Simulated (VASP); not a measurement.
# Rb3Sr2P3 (P-62m) in VASP: single point with PBE

Aim: the single point of Rb3Sr2P3 with PBE.

Program: VASP 6.6.1. These are calculated values, not measurements. Logs are shortened: lines on timing, memory, paths and dates and some standing lists are left out, and cuts for length are marked.

## Step 1: The cell of the first run

It takes space group P-62m (No. 189, hexagonal). Conventional cell: a = 9.215 Å, b = 9.215 Å, c = 4.119 Å, α = 90.00°, β = 90.00°, γ = 120.00°. Rb (site symmetry m2m) has 6 P at 3.64 to 4.04 Å and 4 Sr at 4.05 Å and 4 Rb at 4.08 to 4.12 Å within 4.8 Å. Within 4.2 Å of Sr (site symmetry -6) lie 3 P at 2.93 Å and 6 Rb at 4.05 Å and 2 Sr at 4.12 Å. Within 4.2 Å of P (site symmetry m2m) lie 2 Sr at 2.93 Å and 6 Rb at 3.64 to 4.04 Å and 2 P at 4.12 Å.

The cell was generated, and may not be a known phase.

## Step 2: Single point, PBE

Contents of INCAR:

```
ALGO = Normal
EDIFF = 1E-6
ENCUT = 500
GGA = PE
GGA_COMPAT = F
ISIF = 2
ISMEAR = 0
LASPH = T
LCHARG = T
LELF = T
LREAL = F
LVHAR = T
LWAVE = F
NBANDS = 41
NELM = 120
PREC = Accurate
SIGMA = 0.2
```

Contents of KPOINTS:

```
k-points
0
Gamma
  2 2 4
```

Contents of POSCAR:

```
Rb3Sr2P3
1.0
    9.2145678437     -0.0000000031      0.0000000000
   -4.6072839192      7.9800498391      0.0000000000
    0.0000000000      0.0000000000      4.1189422379
Rb Sr P
3 2 3
Direct
    0.2554073116      0.0000000000      0.5000000000
    0.7445926884      0.7445926884      0.5000000000
    0.0000000000      0.2554073116      0.5000000000
    0.3333333333      0.6666666667      0.0000000000
    0.6666666667      0.3333333333      0.0000000000
    0.6329710789      0.0000000000      0.0000000000
    0.3670289211      0.3670289211      0.0000000000
    0.0000000000      0.6329710789      0.0000000000
```

Potentials or basis: VASP PAW PBE potentials, release 64 (Rb_sv, Sr_sv, P).

Run with:

```sh
$ cat potpaw_PBE.64/Rb_sv/POTCAR potpaw_PBE.64/Sr_sv/POTCAR potpaw_PBE.64/P/POTCAR > POTCAR
$ mpirun -np 1 vasp_std > vasp.out
```

OUTCAR:

```text
EDIFF = 1E-6
   ENCUT = 500
   GGA = PE
   ISIF = 2
   ISMEAR = 0
   LASPH = T
   LREAL = F
   NELM = 120
   PREC = Accurate

 ion  position               nearest neighbor table
   1  0.255  0.000  0.500-   8 3.64   8 3.64   7 3.64   7 3.64   6 4.04   6 4.04   4 4.05   4 4.05
                             5 4.05   5 4.05   2 4.08   3 4.08   2 5.80   2 5.80   3 5.80   3 5.80
   2  0.745  0.745  0.500-   8 3.64   8 3.64   6 3.64   6 3.64   7 4.04   7 4.04   4 4.05   4 4.05
                             5 4.05   5 4.05   1 4.08   3 4.08   1 5.80   1 5.80   3 5.80   3 5.80
   3  0.000  0.255  0.500-   6 3.64   6 3.64   7 3.64   7 3.64   8 4.04   8 4.04   5 4.05   5 4.05
                             4 4.05   4 4.05   2 4.08   1 4.08   2 5.80   2 5.80   1 5.80   1 5.80
   4  0.333  0.667  0.000-   8 2.93   6 2.93   7 2.93   1 4.05   1 4.05   3 4.05   3 4.05   2 4.05
                             2 4.05
   5  0.667  0.333  0.000-   6 2.93   8 2.93   7 2.93   3 4.05   3 4.05   1 4.05   1 4.05   2 4.05
                             2 4.05
   6  0.633  0.000  0.000-   5 2.93   4 2.93   3 3.64   3 3.64   2 3.64   2 3.64   1 4.04   1 4.04

   7  0.367  0.367  0.000-   5 2.93   4 2.93   3 3.64   3 3.64   1 3.64   1 3.64   2 4.04   2 4.04

   8  0.000  0.633  0.000-   4 2.93   5 2.93   1 3.64   1 3.64   2 3.64   2 3.64   3 4.04   3 4.04

  LATTYP: Found a hexagonal cell.
 ALAT       =     9.2145678437
 C/A-ratio  =     0.4470033004

  Lattice vectors:

 A1 = (   9.2145678437,  -0.0000000031,   0.0000000000)
 A2 = (  -4.6072839192,   7.9800498391,   0.0000000000)
 A3 = (   0.0000000000,   0.0000000000,   4.1189422379)

Analysis of symmetry for initial positions (statically):
=====================================================================
 Subroutine PRICEL returns:
 Original cell was already a primitive cell.

 Routine SETGRP: Setting up the symmetry group for a
 hexagonal supercell.

 Subroutine GETGRP returns: Found 12 space group operations
 (whereof 12 operations were pure point group operations)
 out of a pool of 24 trial point group operations.

The static configuration has the point symmetry D_3h.

Analysis of symmetry for dynamics (positions and initial velocities):
=====================================================================
 Subroutine PRICEL returns:
 Original cell was already a primitive cell.

 Routine SETGRP: Setting up the symmetry group for a
 hexagonal supercell.

 Subroutine GETGRP returns: Found 12 space group operations
 (whereof 12 operations were pure point group operations)
 out of a pool of 24 trial point group operations.
[... 101 lines left out ...]
   ISYM   =      2    0-nonsym 1-usesym 2-fastsym
   POTIM  = 0.5000    time-step for ionic-motion
   TEBEG  =    0.0;   TEEND  =   0.0 temperature during run
   PSTRESS=    0.0 pullay stress
   NELECT =      62.0000    total number of electrons
   NUPDOWN=      -1.0000    fix difference up-down
   EMIN   =  10.00;   EMAX   =-10.00  energy-range for DOS
   EFERMI =   0.00;   METHOD = LEGACY
   ISMEAR =     0;   SIGMA  =   0.20  broadening in eV -4-tet -1-fermi 0-gaus
   EFERMI_NEDOS =   21; number of points for ismear=-14 and -15
   IALGO  =     38    algorithm
   IMIX   =      4    mixing-type and parameters
     AMIX     =   0.40;   BMIX     =  1.00
     AMIX_MAG =   1.60;   BMIX_MAG =  1.00
  volume/ion in A,a.u.               =      37.86       255.49
  Fermi-wavevector in a.u.,A,eV,Ry     =   0.964828  1.823261 12.665573  0.930893
  Thomas-Fermi vector in A             =   2.094493
   LORBIT       =      0    0 simple, 1 ext, 2 COOP (PROOUT), +10 PAW based schemes
   GGA     = PE    functional components
   LHFCALC =     F    Hartree Fock is set to
   AEXX    =    0.0000 exact exchange contribution
   IVDW    =     0    specifies the selected vdW correction
   LEPSILON=     F    determine dielectric tensor
   LRPA    =     F    only Hartree local field effects (RPA)
 non-spin polarized calculation
 Gauss-broadening in eV      SIGMA  =   0.20
  energy-cutoff  :      500.00
  volume of cell :      302.88
 maximum number of plane-waves:      7743
 NGX is ok and might be reduce to    70

 number of electron      62.0000000 magnetization

 Free energy of the ion-electron system (eV)
  ---------------------------------------------------
  ext. energy  EPLUGINS =         0.00000000
  ---------------------------------------------------
  free energy    TOTEN  =       -24.31835264 eV

  energy without entropy =      -24.21963626  energy(sigma->0) =      -24.26899445

 E-fermi :   1.1326     XC(G=0):  -7.7220

 val. band max:        1.1220063991   @ k =   0.0000   0.0000   0.5000
 cond. band min:       1.7188271295   @ k =   0.0000   0.0000   0.0000
 fundamental gap:      0.5968207305
 Fermi energy:         1.1325701239

 k-point     1 :       0.0000    0.0000    0.0000
  band No.  band energies     occupation
      1     -33.8807      2.00000
      2     -33.8802      2.00000
      3     -25.9430      2.00000
      4     -25.9262      2.00000
      5     -25.9262      2.00000
      6     -16.0892      2.00000
[... 253 lines left out ...]
     40       5.0818      0.00000
     41       5.3548      0.00000

------------------------ aborting loop because EDIFF is reached ----------------------------------------

  FORCE on cell =-STRESS in cart. coord.  units (eV):
  Direction    XX          YY          ZZ          XY          YZ          ZX
  --------------------------------------------------------------------------------------
  -------------------------------------------------------------------------------------
  Total        0.2094768      0.2094768     -0.0566028     -0.0000000      0.0000000     -0.0000000
  in kB        1.1081035      1.1081035     -0.2994212     -0.0000000      0.0000000     -0.0000000
  external PRESSURE =       0.6389286 kB  Pullay stress =       0.0000000 kB

 VOLUME and BASIS-vectors are now :
 -----------------------------------------------------------------------------
  energy-cutoff  :      500.00
  volume of cell :      302.88
      direct lattice vectors                 reciprocal lattice vectors
     9.214567844 -0.000000003  0.000000000     0.108523809  0.062656250  0.000000000
    -4.607283919  7.980049839  0.000000000     0.000000000  0.125312501  0.000000000
     0.000000000  0.000000000  4.118942238     0.000000000  0.000000000  0.242780778

 POSITION                                       TOTAL-FORCE (eV/Angst)
 -----------------------------------------------------------------------------------
      2.35347     -0.00000      2.05947         0.010754     -0.000000     -0.000000
      3.43055      5.94189      2.05947        -0.005377     -0.009313      0.000000
     -1.17673      2.03816      2.05947        -0.005377      0.009313     -0.000000
      0.00000      5.32003      0.00000         0.000000     -0.000000     -0.000000
      4.60728      2.66002      0.00000         0.000000     -0.000000     -0.000000
      5.83255     -0.00000      0.00000         0.019057     -0.000000      0.000000
      1.69101      2.92891      0.00000        -0.009529     -0.016504     -0.000000
     -2.91628      5.05114      0.00000        -0.009529      0.016504     -0.000000
 -----------------------------------------------------------------------------------
    total drift:                                0.000000      0.000000     -0.000000

  FREE ENERGIE OF THE ION-ELECTRON SYSTEM (eV)
  ---------------------------------------------------
  free  energy   TOTEN  =       -24.3183526422 eV

  energy  without entropy=      -24.2196362586  energy(sigma->0) =      -24.26899445
```

stdout:

```text
POSCAR found type information on POSCAR RbSrP
 POSCAR found :  3 types and       8 ions
 scaLAPACK will be used
 LDA part: xc-table for (Slater+PW92), standard interpolation
 POSCAR, INCAR and KPOINTS ok, starting setup
 FFT: planning ... GRIDC
 FFT: planning ... GRID_SOFT
 FFT: planning ... GRID
 WAVECAR not read
 entering main loop
```

Wall time 2 min (1 thread of Intel Xeon 8481C, shared host); peak memory 0.4 GiB.

What came out:

```yaml
Free_energy: -24.3184 eV
Pressure: 0.1 GPa
Largest_force: 0.019 eV/Å
Band_gap_on_the_k_mesh: zero (bands 31 and 32 overlap by 1.19 eV)
```

Forces in eV/Å, atoms in the order of the input:
```
Rb   0.011  0.000  0.000
Rb  -0.005 -0.009  0.000
Rb  -0.005  0.009  0.000
Sr   0.000  0.000  0.000
Sr   0.000  0.000  0.000
P    0.019  0.000  0.000
P   -0.010 -0.017  0.000
P   -0.010  0.017  0.000
```

Caveat: the k points lie up to 0.39 Å⁻¹ apart, too coarse for converged energies and pressures of a metal.

The gap in the log of VASP goes by the Fermi energy; the results here count the filled bands.